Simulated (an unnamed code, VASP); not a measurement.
# NbN: VASP beside the unnamed code

```xyz
2
Lattice="0.0000 2.1945 2.1506 2.1945 0.0000 2.1506 2.1945 2.1945 0.0000" Properties=species:S:1:pos:R:3 pbc="T T T"
Nb    2.1945    2.1945    2.1506
N     0.0000    0.0000    0.0000
```

Change from the starting cell: zz strain of -2 %.

Alike in both runs: task single point; functional LDA; k mesh 13 × 13 × 13; occupations fermi-dirac, width 0.08 eV; no spin polarisation.

|  | VASP | unnamed code |
| --- | --- | --- |
| version | VASP 6.6.1 | unnamed code |
| potentials or method | VASP PAW LDA potentials, release 64 (Nb_sv, N), cutoff 600 eV | all-electron LAPW, scalar-relativistic |

```csv
,VASP,unnamed code,unnamed code less VASP
pressure (GPa),-0.6,-0.6,+0.01
"traceless stress, the component that is largest in VASP (GPa)",9.20,9.19,-0.010
```

LDA's correlation is that of Perdew and Zunger in VASP and of Perdew and Wang (1992) in the unnamed code. The unnamed code ran all-electron here, and VASP with PAW potentials.

Time and hardware:

|  | VASP | unnamed code |
| --- | --- | --- |
| wall time | not given | 27 s |
| run on | 1 core | 1 thread |
| processor | Intel Xeon 8259CL | Intel Xeon 6975P-C (Granite Rapids) |
| launch command | `mpirun -np 1 vasp_std > vasp.out` | `dft run input.yaml --threads 1 --pin off --max-ram 3072MiB --backend cpu --events-out ev --progress --plain --runs-dir out` |

Each run was timed once on a host shared with other jobs, which can slow it. A time includes anything else that the run computed. The unnamed code was a development build. These times show the scale of the cost.
